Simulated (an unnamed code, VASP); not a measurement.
Two plane-wave programs on SiB4W

The input INCAR:

```
SYSTEM = SiB4W
PREC     = Accurate       ! precision mode
ENCUT    = 600            ! plane-wave cutoff, eV
EDIFF    = 1E-6           ! SCF threshold, eV
ISMEAR   = 0              ! smearing method
SIGMA    = 0.1            ! smearing width, eV
LREAL    = .FALSE.        ! projectors in reciprocal space
LASPH    = .TRUE.         ! aspherical terms in the spheres
NELM     = 100            ! most SCF steps
ALGO     = Normal         ! electronic algorithm
ISIF     = 3              ! what is computed and relaxed
LWAVE    = .FALSE.        ! write WAVECAR
LCHARG   = .FALSE.        ! write CHGCAR
GGA      = PE             ! functional
IBRION   = 2              ! ionic algorithm
NSW      = 90             ! ionic steps
EDIFFG   = -0.04          ! ionic threshold
```

File KPOINTS:

```
Automatic mesh
0
G
  6 6 6
  0 0 0
```

Contents of POSCAR:

```
SiB4W
1.0
    0.0000000000      3.1890874800      3.1890874800
    3.1890874800      0.0000000000      3.1890874800
    3.1890874800      3.1890874800      0.0000000000
Si B W
1 4 1
Direct
    0.7500000000      0.7500000000      0.7500000000
    0.0779630400      0.0779630400      0.0779630400
    0.0779630400      0.0779630400      0.7661108900
    0.0779630400      0.7661108900      0.0779630400
    0.7661108900      0.0779630400      0.0779630400
    0.2500000000      0.2500000000      0.2500000000
```

Input for the unnamed code:

```yaml
crystal:
  lattice:
    - [0.0, 3.18908748, 3.18908748]
    - [3.18908748, 0.0, 3.18908748]
    - [3.18908748, 3.18908748, 0.0]
  atoms:
    - { symbol: Si, position: [0.75, 0.75, 0.75] }
    - { symbol: B, position: [0.07796304, 0.07796304, 0.07796304] }
    - { symbol: B, position: [0.07796304, 0.07796304, 0.76611089] }
    - { symbol: B, position: [0.07796304, 0.76611089, 0.07796304] }
    - { symbol: B, position: [0.76611089, 0.07796304, 0.07796304] }
    - { symbol: W, position: [0.25, 0.25, 0.25] }
basis:
  ecutwfc: 420
kpoints:
  mp_grid: { grid: [6, 6, 6] }
hamiltonian:
  xc: pbe
scf:
  occupations: { method: gaussian, width: 0.1 }
  lower_state_search: "off"
output:
  forces: true
  stress: true
  eigenvalues: true
relax:
  adjacent_minimum: "off"
  f_tol: 0.04
  max_steps: 70
  cell: { stress_tol: 0.4 }
```

Alike in both runs: task relaxation of cell and atoms; functional PBE; k mesh 6 × 6 × 6; occupations gaussian, width 0.1 eV; no spin polarisation.

|  | VASP | unnamed code |
| --- | --- | --- |
| version | VASP 6.6.1 | unnamed code |
| potentials or method | VASP PAW PBE potentials, release 64 (Si, B, W_sv), cutoff 600 eV | scalar-relativistic, plane waves, PAW |
| valence electrons in the cell | 30 | 30 |

VASP gave:

| Quantity | Value |
| --- | --- |
| gap on the k mesh at the Fermi level, each at its own relaxed structure (eV) | none |
| relaxed volume (Å³/atom) | 15.51 |
| relaxed length of the cell vector where the two differ most in proportion (Å) | 5.087 |

Task: Which values does the unnamed code return?

Result: gap on the k mesh at the Fermi level, each at its own relaxed structure (eV): none; relaxed volume (Å³/atom): 15.50; relaxed length of the cell vector where the two differ most in proportion (Å): 5.086.

A gap of «none» marks a metal or a gap that the smearing closes.

Spin-orbit coupling is off throughout. Noted on VASP's run: the volume moved by over 15 %.

How long it took:

- unnamed code: 52 s of wall time on 1 thread of an Intel Xeon at 2.5 GHz (Skylake/Cascade Lake), started by `dft run input.yaml --threads 1 --pin off --max-ram 2560MiB --backend cpu --events-out ev --progress --plain --runs-dir out`.

Each run was timed once on a host shared with other jobs, which can slow it. The unnamed code's time covers its whole relaxation, of 9 steps. The unnamed code was a development build.
